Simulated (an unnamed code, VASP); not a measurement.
## Two plane-wave programs on TaPAu3

File INCAR:

```
SYSTEM = TaPAu3
  PREC = Accurate
  ENCUT = 600
  EDIFF = 1E-6
  ISMEAR = 0
  SIGMA = 0.1
  LREAL = .FALSE.
  LASPH = .TRUE.
  NELM = 60
  ALGO = Normal
  ISIF = 3
  LWAVE = .FALSE.
  LCHARG = .FALSE.
  GGA = PE
  IBRION = 2
  NSW = 90
  EDIFFG = -0.04
```

Contents of KPOINTS:

```
Automatic mesh
0
G
  3 3 4
  0 0 0
```

Contents of POSCAR:

```
TaPAu3
1.0
    6.2566544163      0.0000000000      0.0000000000
   -3.1283272081      5.4184216672      0.0000000000
    0.0000000000      0.0000000000      5.3453832580
Ta P Au
2 2 6
Direct
    0.3333333333      0.6666666667      0.7500000000
    0.6666666667      0.3333333333      0.2500000000
    0.0000000000      0.0000000000      0.5000000000
    0.0000000000      0.0000000000      0.0000000000
    0.1460000000      0.2919999999      0.2500000000
    0.8540000000      0.1460000000      0.7500000000
    0.8540000000      0.7080000001      0.7500000000
    0.1460000000      0.8540000000      0.2500000000
    0.7080000001      0.8540000000      0.2500000000
    0.2919999999      0.1460000000      0.7500000000
```

Input for the unnamed code:

```yaml
crystal:
  lattice:
    - [6.2566544163, 0.0, 0.0]
    - [-3.1283272081, 5.4184216672, 0.0]
    - [0.0, 0.0, 5.345383258]
  atoms:
    - { symbol: Ta, position: [0.3333333333, 0.6666666667, 0.75] }
    - { symbol: Ta, position: [0.6666666667, 0.3333333333, 0.25] }
    - { symbol: P, position: [0.0, 0.0, 0.5] }
    - { symbol: P, position: [0.0, 0.0, 0.0] }
    - { symbol: Au, position: [0.146, 0.2919999999, 0.25] }
    - { symbol: Au, position: [0.854, 0.146, 0.75] }
    - { symbol: Au, position: [0.854, 0.7080000001, 0.75] }
    - { symbol: Au, position: [0.146, 0.854, 0.25] }
    - { symbol: Au, position: [0.7080000001, 0.854, 0.25] }
    - { symbol: Au, position: [0.2919999999, 0.146, 0.75] }
basis:
  ecutwfc: 420
kpoints:
  mp_grid: { grid: [3, 3, 4] }
hamiltonian:
  xc: pbe
scf:
  occupations: { method: gaussian, width: 0.1 }
  lower_state_search: "off"
output:
  forces: true
  stress: true
  eigenvalues: true
relax:
  adjacent_minimum: "off"
  f_tol: 0.04
  max_steps: 70
  cell: { stress_tol: 0.4 }
```

Alike in both runs: task relaxation of cell and atoms; functional PBE; k mesh 3 × 3 × 4; occupations gaussian, width 0.1 eV; no spin polarisation.

|  | VASP | unnamed code |
| --- | --- | --- |
| version | VASP 6.6.1 | unnamed code |
| potentials or method | VASP PAW PBE potentials, release 64 (Ta_pv, P, Au) | scalar-relativistic, plane waves, PAW |
| plane-wave cutoff (eV) | 600 | 420 |
| valence electrons in the cell | 98 | 150 |

|  | VASP | unnamed code | unnamed code less VASP |
| --- | --- | --- | --- |
| gap on the k mesh at the Fermi level, each at its own relaxed structure (eV) | none | none | - |
| relaxed volume (Å³/atom) | 18.57 | 18.57 | -0.007 |
| relaxed length of the cell vector where the two differ most in proportion (Å) | 4.561 | 4.567 | +0.0068 |

A gap of «none» marks a metal or a gap that the smearing closes. VASP's potentials hold 98 valence electrons a cell and the unnamed code's 150, so a difference there can come from the potentials and not from the codes.

The k mesh is coarse, so the values compare programs but aren't converged. Neither program's run includes spin-orbit coupling.

Cost of the runs:

|  | unnamed code | VASP |
| --- | --- | --- |
| wall time | 108 s | not given |
| run on | 1 thread | 1 core |
| processor | Arm Neoverse V1 | Intel Xeon 6975P-C (Granite Rapids) |
| launch command | `dft run input.yaml --threads 1 --pin off --max-ram 2560MiB --backend cpu --events-out ev --progress --plain --runs-dir out` | `mpirun -np 1 vasp_std > vasp.out` |

Each time is that of a single run on a host shared with other jobs, which can slow it. The unnamed code's time covers its whole relaxation, of 9 steps. The unnamed code was a development build. These times show the scale of the cost.
